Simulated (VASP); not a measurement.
Crystal: CsPbCl3.

```
Cs Pb Cl
1.0
     5.67984    0.00000    0.00000
     0.00000    5.67984    0.00000
     0.00000    0.00000    5.67984
Cs Pb Cl
1 1 3
Direct
  0.00000 0.00000 0.00000
  0.50000 0.50000 0.50000
  0.00000 0.50000 0.50000
  0.50000 0.00000 0.50000
  0.50000 0.50000 0.00000
```

Base run:

* Program: VASP 6.6.1
* Functional: PBE
* Dispersion: D3(BJ)
* Potentials or basis: VASP PAW PBE potentials, release 64 (Cs_sv, Pb_d, Cl)
* Cutoff: 500 eV
* k mesh: 4 × 4 × 4
* Occupations: gaussian, width 0.1 eV
* Spin: no spin polarisation

Its results: band gap on the k mesh 2.10 eV; pressure -0.1 GPa.

The run is repeated on the same cell with these changes: dispersion from D3(BJ) to none. What comes out?

Band gap on the k mesh 2.10 eV; pressure 0.7 GPa.

Dispersion adds attraction, which lowers the pressure at fixed volume and, as a term added to the energy, leaves the levels alone.

Caveats: spin-orbit coupling is left out, which moves the levels of the heavy elements.

A k mesh can miss the band edges.

Wall times with 5 atoms in the input: PBE single point, 49 s; PBE+D3(BJ) single point, 50 s. They ran on one MPI rank of Intel Xeon Platinum 8375C (Ice Lake). Launch command: `mpirun -np 1 vasp_std > vasp.out`. Each time covers all that its run computed. The hosts were shared, so the times are rough.
